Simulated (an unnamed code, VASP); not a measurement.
One calculation of WS2, two programs

Contents of INCAR:

```
ALGO = Normal ; EDIFF = 1E-7
ENCUT = 520 ; GGA = PE
ISIF = 2 ; ISMEAR = 0
LASPH = True ; LCHARG = False
LREAL = False ; LWAVE = False
NBANDS = 35 ; NELM = 100
PREC = Accurate ; SIGMA = 0.02
```

File KPOINTS:

```
k-points
0
Gamma
  12 12 4
```

The input POSCAR:

```
WS2
1.0
    3.1257521792      0.0000000000      0.0000000000
   -1.5628760896      2.7069807932      0.0000000000
    0.0000000000      0.0000000000     11.7662118494
W S
2 4
Direct
    0.3333333333      0.6666666667      0.2500000000
    0.6666666667      0.3333333333      0.7500000000
    0.3333333333      0.6666666667      0.6158942885
    0.6666666667      0.3333333333      0.1158942885
    0.3333333333      0.6666666667      0.8841057115
    0.6666666667      0.3333333333      0.3841057115
```

Input for the unnamed code:

```yaml
crystal:
  lattice:
    - [3.1257521792, 0.0, 0.0]
    - [-1.5628760896, 2.7069807932, 0.0]
    - [0.0, 0.0, 11.7662118494]
  atoms:
    - { symbol: W, position: [0.3333333333, 0.6666666667, 0.25] }
    - { symbol: W, position: [0.6666666667, 0.3333333333, 0.75] }
    - { symbol: S, position: [0.3333333333, 0.6666666667, 0.6158942885] }
    - { symbol: S, position: [0.6666666667, 0.3333333333, 0.1158942885] }
    - { symbol: S, position: [0.3333333333, 0.6666666667, 0.8841057115] }
    - { symbol: S, position: [0.6666666667, 0.3333333333, 0.3841057115] }
basis:
  ecutwfc: 420
kpoints:
  mp_grid: { grid: [12, 12, 4] }
  band_path: { path: [VBM, CBM], npoints: 2 }
hamiltonian:
  xc: pbe
scf:
  occupations: { method: gaussian, width: 0.02 }
output:
  forces: true
  stress: true
  eigenvalues: true
checkpoint:
  read: start.run
  write: ck
  compress: false
  write_wavefunctions: false
  write_every: 100000
```

Alike in both runs: task single point; functional PBE; k mesh 12 × 12 × 4; occupations gaussian, width 0.02 eV; no spin polarisation.

|  | VASP | unnamed code |
| --- | --- | --- |
| version | VASP 6.6.1 | unnamed code |
| potentials or method | VASP PAW PBE potentials, release 64 (W_sv, S) | scalar-relativistic, plane waves, PAW |
| plane-wave cutoff (eV) | 520 | 420 |
| valence electrons in the cell | 52 | 52 |

|  | VASP | unnamed code | unnamed code less VASP |
| --- | --- | --- | --- |
| gap on the k mesh at the Fermi level (eV) | 0.72 | 0.70 | -0.020 |
| least direct gap on the mesh (eV) | 1.91 | 1.91 | -0.003 |
| pressure (GPa) | 8.0 | 8.0 | +0.03 |
| traceless stress, the component that is largest in VASP (GPa) | -0.06 | -0.07 | -0.008 |

The functional is the same, so the differences come from potentials, cutoffs and numerics.

Neither program's run includes spin-orbit coupling.

Cost of the runs:

- unnamed code: 16 s of wall time on 1 thread of an Arm Neoverse V2, started by `dft run input.yaml --threads 1 --pin off --max-ram 2560MiB --backend cpu --events-out ev --progress --plain --runs-dir out`.

Each run was timed once on a shared host, so it is rough. A time includes anything else that the run computed. The unnamed code was a development build.
